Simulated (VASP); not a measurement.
Cr3As2:

```
CELL_PARAMETERS angstrom
4.11545 0.00000 0.00000
-2.05772 3.56408 0.00000
0.00000 0.00000 6.39499
ATOMIC_POSITIONS crystal
Cr 0.66667 0.33333 0.20006
Cr 0.33333 0.66667 0.19070
Cr 0.66667 0.33333 0.60418
As 0.33333 0.66667 0.70576
As 0.00000 0.00000 0.31711
```

The cell was generated, and may not be a known phase.

```yaml
Program: VASP 6.6.1
Task: relaxation of cell and atoms
Functional: PBE
Potentials_or_basis: VASP PAW PBE potentials, release 64 (Cr_pv, As)
Cutoff: 500 eV
k_mesh: 5 × 5 × 3
Occupations: gaussian, width 0.2 eV
Spin: collinear spin, ferromagnetic start
Starting_moments: "[3.0, 3.0, 3.0, 0.0, 0.0] μB"
```

At the start: pressure 1.0 GPa; volume 18.76 Å³/atom.

**Question.** How do energy, volume and symmetry change on relaxing?

**Answer.** Over 21 steps the energy falls by 529.4 meV/atom and the volume is 14.33 Å³/atom (-23.6 %); space group P3m1 (No. 156, to 0.1 Å) before, P-6m2 (No. 187, to 0.1 Å); moment 0.11 μB per cell.

The path:
```
step  energy change (eV)  largest force (eV/Å)  pressure (GPa)  volume (Å³)
   1              0.0000                1.6670            0.99        93.80
   2             -0.4458                1.3590           -3.98        95.20
   3             -0.6422                0.8516           -7.44        96.34
   4             -0.9034                0.9048           -5.33        90.67
   5             -0.9400                1.1630           -3.67        88.04
   6             -1.1129                1.2805           -1.15        84.43
   7             -1.2130                1.7463            3.74        79.56
   8             -1.3644                1.8286            3.07        79.21
   9             -1.8112                1.4622            0.46        78.15
  10             -2.0910                1.0897           -0.82        75.97
  11             -2.3117                0.9930           -1.15        74.84
  12             -2.4023                1.1409           -0.93        73.82
  13             -2.4099                1.2741           -0.67        73.47
  14             -2.5684                0.8376           -1.33        72.95
  15             -2.6352                0.2140           -1.25        72.27
  16             -2.6354                0.2569           -1.29        72.31
  17             -2.6434                0.1110            0.89        71.12
  18             -2.6436                0.1322            0.56        71.29
  19             -2.6462                0.0808            0.13        71.54
  20             -2.6464                0.0847           -0.06        71.65
  21             -2.6471                0.0631           -0.08        71.65
```

Final structure:
```xyz
5
Lattice="4.0760 0.0000 0.0000 -2.0380 3.5299 0.0000 0.0000 0.0000 4.9797" Properties=species:S:1:pos:R:3 pbc="T T T"
Cr    2.0380    1.1766    0.2056
Cr    0.0000    2.3533    1.5034
Cr    2.0380    1.1766    2.8399
As    0.0000    2.3533    3.9968
As    0.0000    0.0000    1.5022
```

Caveat: the volume moved by over 15 % at a fixed basis, so the end points are rough; the relaxation stopped at a loose force limit of 0.08 eV/Å, so its end isn't a converged minimum.

The PBE cell relaxation behind this (5 atoms in its input) took 39 min of wall time on one MPI rank of virtual AMD Turin. Launch command: `mpirun -np 1 vasp_std > vasp.out`. The host was shared with other jobs.
